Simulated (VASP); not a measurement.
# ZrC (zincblende type) (F-43m) in VASP: notebook

The runs below take ZrC (zincblende type) through single point, with PBEsol.

Everything below comes from runs of VASP 6.6.1. Logs are shortened: lines on timing, memory, paths and dates and some standing lists are left out, and cuts for length are marked.

## Step 1: The cell of the first run

Symmetry: F-43m, No. 216, cubic system. Conventional cell: a = 4.660 Å, b = 4.660 Å, c = 4.660 Å, α = 90.00°, β = 90.00°, γ = 90.00°. Within 2.7 Å of Zr (site symmetry -43m) lie 4 C at 2.02 Å. Within 2.7 Å of C (site symmetry -43m) lie 4 Zr at 2.02 Å.

## Step 2: Single point, PBEsol

Input file INCAR:

```
SYSTEM = ZrC
ALGO = Normal
EDIFF = 1E-6
ENCUT = 600
GGA = PS
GGA_COMPAT = .False.
ISIF = 2
ISMEAR = -1
LASPH = .True.
LCHARG = .True.
LELF = .True.
LREAL = .False.
LVHAR = .True.
LWAVE = .False.
NBANDS = 15
NELM = 120
PREC = Accurate
SIGMA = 0.05
```

Input file KPOINTS:

```
k-points
0
Gamma
  14 14 14
  0 0 0
```

Input file POSCAR:

```
ZrC
1.0
    0.0000000000      2.3302465971      2.3302465971
    2.3302465971      0.0000000000      2.3302465971
    2.3302465971      2.3302465971      0.0000000000
Zr C
1 1
Direct
    0.0000000000      0.0000000000      0.0000000000
    0.2500000000      0.2500000000      0.2500000000
```

Potentials or basis: VASP PAW PBE potentials, release 64 (Zr_sv, C).

Launch:

```bash
$ cat potpaw_PBE.64/Zr_sv/POTCAR potpaw_PBE.64/C/POTCAR > POTCAR
$ mpirun -np 1 vasp_std > vasp.out
```

OUTCAR:

```text
SYSTEM = ZrC
   EDIFF = 1E-6
   ENCUT = 600
   GGA = PS
   ISIF = 2
   ISMEAR = -1
   LASPH = .True.
   LREAL = .False.
   NELM = 120
   PREC = Accurate

 ion  position               nearest neighbor table
   1  0.000  0.000  0.000-   2 2.02   2 2.02   2 2.02   2 2.02
   2  0.250  0.250  0.250-   1 2.02   1 2.02   1 2.02   1 2.02

  LATTYP: Found a face centered cubic cell.
 ALAT       =     4.6604931942

  Lattice vectors:

 A1 = (   0.0000000000,   2.3302465971,   2.3302465971)
 A2 = (   2.3302465971,   0.0000000000,   2.3302465971)
 A3 = (   2.3302465971,   2.3302465971,   0.0000000000)

Analysis of symmetry for initial positions (statically):
=====================================================================
 Subroutine PRICEL returns:
 Original cell was already a primitive cell.

 Routine SETGRP: Setting up the symmetry group for a
 face centered cubic supercell.

 Subroutine GETGRP returns: Found 24 space group operations
 (whereof 24 operations were pure point group operations)
 out of a pool of 48 trial point group operations.

The static configuration has the point symmetry T_d .

Analysis of symmetry for dynamics (positions and initial velocities):
=====================================================================
 Subroutine PRICEL returns:
 Original cell was already a primitive cell.

 Routine SETGRP: Setting up the symmetry group for a
 face centered cubic supercell.

 Subroutine GETGRP returns: Found 24 space group operations
 (whereof 24 operations were pure point group operations)
 out of a pool of 48 trial point group operations.

The dynamic configuration has the point symmetry T_d .

 Subroutine INISYM returns: Found 24 space group operations
 (whereof 24 operations are pure point group operations),
 and found     1 'primitive' translations

----------------------------------------------------------------------------------------

                                     Primitive cell

  volume of cell :      25.3067

  direct lattice vectors                    reciprocal lattice vectors
     0.000000000  2.330246597  2.330246597    -0.214569566  0.214569566  0.214569566
     2.330246597  0.000000000  2.330246597     0.214569566 -0.214569566  0.214569566
     2.330246597  2.330246597  0.000000000     0.214569566  0.214569566 -0.214569566

  length of vectors
     3.295466341  3.295466341  3.295466341     0.371645389  0.371645389  0.371645389

  position of ions in fractional coordinates (direct lattice)
     0.000000000  0.000000000  0.000000000
     0.250000000  0.250000000  0.250000000

  ion indices of the primitive-cell ions
   primitive index   ion index
                 1           1
                 2           2

----------------------------------------------------------------------------------------

 KPOINTS: k-points

Automatic generation of k-mesh.
 Grid dimensions read from file:
 generate k-points for:   14   14   14

 Generating k-lattice:

  Cartesian coordinates                     Fractional coordinates (reciprocal lattice)
    -0.015326398  0.015326398  0.015326398     0.071428571  0.000000000  0.000000000
     0.015326398 -0.015326398  0.015326398     0.000000000  0.071428571  0.000000000
     0.015326398  0.015326398 -0.015326398     0.000000000  0.000000000  0.071428571

  Length of vectors
     0.026546099  0.026546099  0.026546099

  Shift w.r.t. Gamma in fractional coordinates (k-lattice)
     0.000000000  0.000000000  0.000000000

 Subroutine IBZKPT returns following result:
 ===========================================

 Found    104 irreducible k-points:

 Following reciprocal coordinates:
            Coordinates               Weight
  0.000000  0.000000  0.000000      1.000000
  0.071429  0.000000  0.000000      8.000000
  0.142857  0.000000  0.000000      8.000000
  0.214286  0.000000  0.000000      8.000000
  0.285714  0.000000  0.000000      8.000000
  0.357143  0.000000  0.000000      8.000000
[... 16 lines left out ...]
  0.214286  0.142857  0.000000     24.000000
  0.285714  0.142857  0.000000     24.000000
 [... further k-points ...]
   k-points           NKPTS =    104   k-points in BZ     NKDIM =    104   number of bands    NBANDS=     15
   number of dos      NEDOS =    301   number of ions     NIONS =      2
   total plane-waves  NPLWV =  21952
   dimension x,y,z NGX =    28 NGY =   28 NGZ =   28
   dimension x,y,z NGXF=    56 NGYF=   56 NGZF=   56
   ions per type =               1   1
   NGX,Y,Z   is equivalent  to a cutoff of  14.13, 14.13, 14.13 a.u.
   NGXF,Y,Z  is equivalent  to a cutoff of  28.25, 28.25, 28.25 a.u.
 SYSTEM =  ZrC
   PREC   = accura    normal or accurate (medium, high low for compatibility)
   ISTART =      0    job   : 0-new  1-cont  2-samecut
   ICHARG =      2    charge: 1-file 2-atom 10-const
   ISPIN  =      1    spin polarized calculation?
   LNONCOLLINEAR =      F non collinear calculations
   LSORBIT =      F    spin-orbit coupling
   LASPH  =      T    aspherical Exc in radial PAW
   ENCUT  =  600.0 eV  44.10 Ry    6.64 a.u.   6.58  6.58  6.58*2*pi/ulx,y,z
   NELM   =    120;   NELMIN=  2; NELMDL= -5     # of ELM steps
   EDIFF  = 0.1E-05   stopping-criterion for ELM
   LREAL  =      F    real-space projection
   EDIFFG = 0.1E-04   stopping-criterion for IOM
   NSW    =      0    number of steps for IOM
   IBRION =     -1    ionic relax: 0-MD 1-quasi-New 2-CG
   NFREE  =      0    steps in history (QN), initial steepest desc. (CG)
   ISIF   =      2    stress and relaxation
   ISYM   =      2    0-nonsym 1-usesym 2-fastsym
   POTIM  = 0.5000    time-step for ionic-motion
   TEBEG  =    0.0;   TEEND  =   0.0 temperature during run
   PSTRESS=    0.0 pullay stress
   NELECT =      16.0000    total number of electrons
   NUPDOWN=      -1.0000    fix difference up-down
   EMIN   =  10.00;   EMAX   =-10.00  energy-range for DOS
   EFERMI =   0.00;   METHOD = LEGACY
   ISMEAR =    -1;   SIGMA  =   0.05  broadening in eV -4-tet -1-fermi 0-gaus
   EFERMI_NEDOS =   21; number of points for ismear=-14 and -15
   IALGO  =     38    algorithm
   IMIX   =      4    mixing-type and parameters
     AMIX     =   0.40;   BMIX     =  1.00
     AMIX_MAG =   1.60;   BMIX_MAG =  1.00
  volume/ion in A,a.u.               =      12.65        85.39
  Fermi-wavevector in a.u.,A,eV,Ry     =   1.405086  2.655228 26.861533  1.974267
  Thomas-Fermi vector in A             =   2.527583
   LORBIT       =      0    0 simple, 1 ext, 2 COOP (PROOUT), +10 PAW based schemes
   GGA     = PS    functional components
   LHFCALC =     F    Hartree Fock is set to
   AEXX    =    0.0000 exact exchange contribution
   IVDW    =     0    specifies the selected vdW correction
   LEPSILON=     F    determine dielectric tensor
   LRPA    =     F    only Hartree local field effects (RPA)
 non-spin polarized calculation
  energy-cutoff  :      600.00
  volume of cell :       25.31
 maximum number of plane-waves:       877
   NGX = 13   NGY = 13   NGZ = 13

 number of electron      16.0000000 magnetization

 Free energy of the ion-electron system (eV)
  ---------------------------------------------------
  ext. energy  EPLUGINS =         0.00000000
  ---------------------------------------------------
  free energy    TOTEN  =       -18.15075159 eV

  energy without entropy =      -18.15025198  energy(sigma->0) =      -18.15050179

 E-fermi :   9.6021     XC(G=0): -12.1049

 val. band max:        9.5224143608   @ k =   0.5000   0.5000   0.0000
 cond. band min:       9.7506045215   @ k =  -0.3571   0.4286   0.0714
 fundamental gap:      0.2281901607
 Fermi energy:         9.6020935146

 k-point     1 :       0.0000    0.0000    0.0000
  band No.  band energies     occupation
      1     -37.8026      2.00000
      2     -15.6560      2.00000
      3     -15.6560      2.00000
      4     -15.6560      2.00000
      5      -1.2918      2.00000
      6       6.0260      2.00000
      7       6.0260      2.00000
      8       6.0260      2.00000
      9      12.9465      0.00000
     10      12.9465      0.00000
     11      13.4369      0.00000
     12      19.2186      0.00000
     13      19.2186      0.00000
     14      19.2186      0.00000
     15      26.2956      0.00000

 k-point     2 :       0.0714    0.0000    0.0000
  band No.  band energies     occupation
      1     -37.7961      2.00000
      2     -15.7183      2.00000
      3     -15.6639      2.00000
      4     -15.6639      2.00000
      5      -1.1779      2.00000
      6       5.9472      2.00000
      7       6.0862      2.00000
      8       6.0862      2.00000
      9      12.8427      0.00000
     10      12.8427      0.00000
     11      13.6916      0.00000
     12      19.0500      0.00000
     13      19.4452      0.00000
     14      19.4452      0.00000
     15      25.4259      0.00000

 k-point     3 :       0.1429    0.0000    0.0000
  band No.  band energies     occupation
      1     -37.7777      2.00000
      2     -15.8891      2.00000
      3     -15.6861      2.00000
      4     -15.6861      2.00000
      5      -0.8709      2.00000
      6       5.7912      2.00000
      7       6.2478      2.00000
      8       6.2478      2.00000
      9      12.6320      0.00000
     10      12.6320      0.00000
     11      14.3163      0.00000
     12      18.7331      0.00000
     13      19.9463      0.00000
     14      19.9463      0.00000
     15      23.7622      0.00000
[... 343 lines left out ...]
 k-point    23 :       0.2143    0.1429    0.0000
  band No.  band energies     occupation
      1     -37.7494      2.00000
      2     -16.0429      2.00000
      3     -15.7741      2.00000
      4     -15.7660      2.00000
      5      -0.4095      2.00000
      6       5.2789      2.00000
      7       6.7085      2.00000
      8       6.7321      2.00000
      9      11.3031      0.00000
     10      13.3761      0.00000
     11      15.3086      0.00000
     12      19.2643      0.00000
     13      19.6462      0.00000
     14      20.2754      0.00000
     15      23.3456      0.00000

 k-point    24 :       0.2857    0.1429    0.0000
  band No.  band energies     occupation
      1     -37.7234      2.00000
      2     -16.2511      2.00000
      3     -15.8128      2.00000
      4     -15.8036      2.00000
      5      -0.0416      2.00000
      6       5.2786      2.00000
      7       6.8953      2.00000
      8       6.9816      2.00000
      9      11.2018      0.00000
     10      13.5064      0.00000
     11      15.6133      0.00000
     12      19.2464      0.00000
     13      19.4133      0.00000
     14      20.4045      0.00000
     15      21.9317      0.00000

 [... further k-points ...]

------------------------ aborting loop because EDIFF is reached ----------------------------------------

  FORCE on cell =-STRESS in cart. coord.  units (eV):
  Direction    XX          YY          ZZ          XY          YZ          ZX
  --------------------------------------------------------------------------------------
  -------------------------------------------------------------------------------------
  Total        8.9186288      8.9186288      8.9186288      0.0000000      0.0000000      0.0000000
  in kB      564.6418004    564.6418004    564.6418004      0.0000000      0.0000000      0.0000000
  external PRESSURE =     564.6418004 kB  Pullay stress =       0.0000000 kB

 VOLUME and BASIS-vectors are now :
 -----------------------------------------------------------------------------
  energy-cutoff  :      600.00
  volume of cell :       25.31
      direct lattice vectors                 reciprocal lattice vectors
     0.000000000  2.330246597  2.330246597    -0.214569566  0.214569566  0.214569566
     2.330246597  0.000000000  2.330246597     0.214569566 -0.214569566  0.214569566
     2.330246597  2.330246597  0.000000000     0.214569566  0.214569566 -0.214569566

 POSITION                                       TOTAL-FORCE (eV/Angst)
 -----------------------------------------------------------------------------------
      0.00000      0.00000      0.00000         0.000000      0.000000      0.000000
      1.16512      1.16512      1.16512        -0.000000     -0.000000     -0.000000
 -----------------------------------------------------------------------------------
    total drift:                                0.000000      0.000000      0.000000

  FREE ENERGIE OF THE ION-ELECTRON SYSTEM (eV)
  ---------------------------------------------------
  free  energy   TOTEN  =       -18.1507515924 eV

  energy  without entropy=      -18.1502519825  energy(sigma->0) =      -18.15050179
```

Run time: 86 s. Hardware: 1 thread of Intel Xeon 8259CL, shared host; peak memory 0.19 GiB.

Results:

```
Free energy            : -18.1508 eV
Pressure               : 56.5 GPa
Band gap on the k mesh : 0.23 eV (least direct gap 0.50 eV)
```

Caveat: the cell stands under pressure; the PAW data sets were made with another functional, which shifts forces and pressure a little. A k mesh can miss the band edges.

## Step 3: Single point, PBEsol

Input file INCAR:

```
ALGO     = Normal         # electronic algorithm
EDIFF    = 1E-6           # SCF threshold, eV
ENCUT    = 600            # plane-wave cutoff, eV
GGA      = PS             # functional
GGA_COMPAT= False        
ISIF     = 2              # what is computed and relaxed
ISMEAR   = -1             # smearing method
LASPH    = True           # aspherical terms in the spheres
LCHARG   = False          # write CHGCAR
LREAL    = False          # projectors in reciprocal space
LWAVE    = False          # write WAVECAR
NBANDS   = 15             # bands
NELM     = 120            # most SCF steps
PREC     = Accurate       # precision mode
SIGMA    = 0.05           # smearing width, eV
```

Input file KPOINTS:

```
k-points
0
Gamma
  14 14 14
```

Input file POSCAR:

```
ZrC
1.0
    0.0000000000      2.3301416267      2.3301416267
    2.3301416267      0.0000000000      2.3301416267
    2.3301416267      2.3301416267      0.0000000000
Zr C
1 1
Direct
    0.0000000000      0.0000000000      0.0000000000
    0.2500000000      0.2500000000      0.2500000000
```

Potentials or basis: VASP PAW PBE potentials, release 64 (Zr_sv, C).

Launch:

```bash
$ cat potpaw_PBE.64/Zr_sv/POTCAR potpaw_PBE.64/C/POTCAR > POTCAR
$ mpirun -np 1 vasp_std > vasp.out
```

It took 77 s on 1 thread of Intel Xeon 8259CL, shared host; peak memory 0.19 GiB.

The run converged. Its results:

```yaml
Free_energy: -18.1495 eV
Pressure: 56.5 GPa
Band_gap_on_the_k_mesh: 0.23 eV (least direct gap 0.50 eV)
```

Levels at points of the mesh, in eV from the valence-band top:
```csv
k point,band 4,band 5,band 6,band 7,band 8,band 9,band 10,band 11,band 12,band 13
"(0.00, 0.00, 0.00)",-25.18,-10.81,-3.50,-3.50,-3.50,3.42,3.42,3.91,9.70,9.70
"(0.50, 0.00, 0.00)",-25.33,-9.18,-2.70,-2.70,-2.50,4.32,4.47,4.47,7.49,7.94
"(0.50, 0.50, 0.00)",-25.59,-8.57,-5.19,0.00,0.00,0.60,5.54,5.79,6.40,6.40
```

Caveat: the cell stands under pressure; the PAW data sets were made with another functional, which shifts forces and pressure a little. A k mesh can miss the band edges.
